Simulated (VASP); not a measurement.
A run of VASP 6.6.1:

Contents of INCAR:

```
SYSTEM = Zr
PREC     = Accurate       ! precision mode
ENCUT    = 400            ! plane-wave cutoff, eV
EDIFF    = 1E-6           ! SCF threshold, eV
ISMEAR   = 1              ! smearing method
SIGMA    = 0.1            ! smearing width, eV
LREAL    = .FALSE.        ! projectors in reciprocal space
LASPH    = .TRUE.         ! aspherical terms in the spheres
NELM     = 120            ! most SCF steps
ALGO     = Normal         ! electronic algorithm
ISIF     = 2              ! what is computed and relaxed
LWAVE    = .FALSE.        ! write WAVECAR
LCHARG   = .FALSE.        ! write CHGCAR
LDIPOL   = .TRUE.       
IDIPOL   = 3            
DIPOL    = 0.5 0.5 0.376
GGA      = PS             ! functional
IVDW     = 13             ! dispersion correction
NBANDS   = 25             ! bands
GGA_COMPAT= .FALSE.      
NELMDL   = -8
```

File KPOINTS:

```
regular mesh
0
G
  12 12 1
  0 0 0
```

File POSCAR:

```
Zr
1.0
    3.1854282926      0.0000000000      0.0000000000
   -1.5927141463      2.7586618233      0.0000000000
    0.0000000000      0.0000000000     25.1912758583
Zr
3
Direct
    0.3333333333      0.6666666667      0.2778739767
    0.6666666667      0.3333333333      0.3741940497
    0.3333333333      0.6666666667      0.4765061399
```

Potentials or basis: VASP PAW PBE potentials, release 64 (Zr_sv).

Command:

```bash
$ cat potpaw_PBE.64/Zr_sv/POTCAR > POTCAR
$ mpirun -np 1 vasp_std > vasp.out
```

Hardware: 1 thread of Intel(R) Xeon(R) Processor (Emerald Rapids), with other jobs on the host.

Task: Estimate the wall time of this run.

Result: It took 3.7 min on 1 thread of Intel(R) Xeon(R) Processor (Emerald Rapids), on a shared host, peak memory 0.31 GiB. Counts: scf iterations 29, k points 19.
